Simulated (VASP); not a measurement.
Crystal: HfTi2S4.

```
Hf Ti S
1.0
     3.85705    0.00000    0.00000
     0.00000    3.85705    0.00000
     0.00000    0.00000    9.87189
Hf Ti S
1 2 4
Direct
  0.50000 0.50000 0.50000
  0.50000 0.00000 0.76674
  0.00000 0.50000 0.23326
  0.50000 0.00000 0.33178
  0.00000 0.50000 0.66822
  0.50000 0.50000 0.00000
  0.00000 0.00000 0.00000
```

The cell was generated, and may not be a known phase.

```yaml
Program: VASP 6.6.1
Task: relaxation of cell and atoms
Functional: PBE
Potentials_or_basis: VASP PAW PBE potentials, release 64 (Hf_pv, Ti_sv, S)
Cutoff: 600 eV
k_mesh: 3 × 3 × 2
Occupations: gaussian, width 0.15 eV
Spin: collinear spin
Starting_moments: "[0.0, 1.0, 1.0, 0.0, 0.0, 0.0, 0.0] μB"
```

At the start: pressure -12.4 GPa; volume 20.98 Å³/atom.

Question: Where does the relaxation end?

Answer: Over 19 steps the energy falls by 465.5 meV/atom and the volume is 18.94 Å³/atom (-9.7 %); space group P-4m2 (No. 115, to 0.1 Å) before and after; moment 0.00 μB per cell.

The path:
```csv
step,energy change (eV),largest force (eV/Å),pressure (GPa),volume (Å³)
1,0.0000,1.2704,-12.38,146.86
2,-1.3185,2.5258,6.51,115.01
3,-1.3748,2.1846,2.24,119.33
4,-2.1577,2.0255,4.09,114.92
5,-2.5304,0.2965,10.10,109.13
6,-2.6735,1.1733,-2.57,122.49
7,-2.7711,0.7170,1.71,116.74
8,-2.8317,0.4463,0.26,118.54
9,-2.8504,0.3966,-0.98,120.31
10,-2.8750,0.3358,1.10,119.32
11,-2.8753,0.3342,1.39,119.19
12,-2.9102,0.4743,1.29,120.59
13,-3.0882,0.7596,0.77,124.78
14,-3.2247,0.2943,0.01,132.96
15,-3.2365,0.4122,0.05,130.98
16,-3.2563,0.1491,0.34,132.34
17,-3.2576,0.0720,0.27,132.08
18,-3.2566,0.0743,-0.84,133.28
19,-3.2588,0.0198,-0.22,132.59
```

Final structure:
```yaml
crystal:
  lattice:
    - [3.98537, 0.00000, 0.00000]
    - [0.00000, 3.98537, 0.00000]
    - [0.00000, 0.00000, 8.34814]
  atoms:
    - { symbol: Hf, position: [0.50000, 0.50000, 0.50000] }
    - { symbol: Ti, position: [0.50000, 0.00000, 0.83455] }
    - { symbol: Ti, position: [0.00000, 0.50000, 0.16545] }
    - { symbol: S, position: [0.50000, 0.00000, 0.32320] }
    - { symbol: S, position: [0.00000, 0.50000, 0.67680] }
    - { symbol: S, position: [0.50000, 0.50000, 0.00000] }
    - { symbol: S, position: [0.00000, 0.00000, 0.00000] }
```

Caveat: the k points lie up to 0.53 Å⁻¹ apart in the final cell; a cell axis changed by over 15 % at a fixed basis, so the end point is rough.

The PBE cell relaxation behind this (7 atoms in its input) needed 22 min of wall time on one MPI rank of AMD EPYC 7R13 (Zen 3). Launch command: `mpirun -np 1 vasp_std > vasp.out`. The host was shared, so the time is rough.
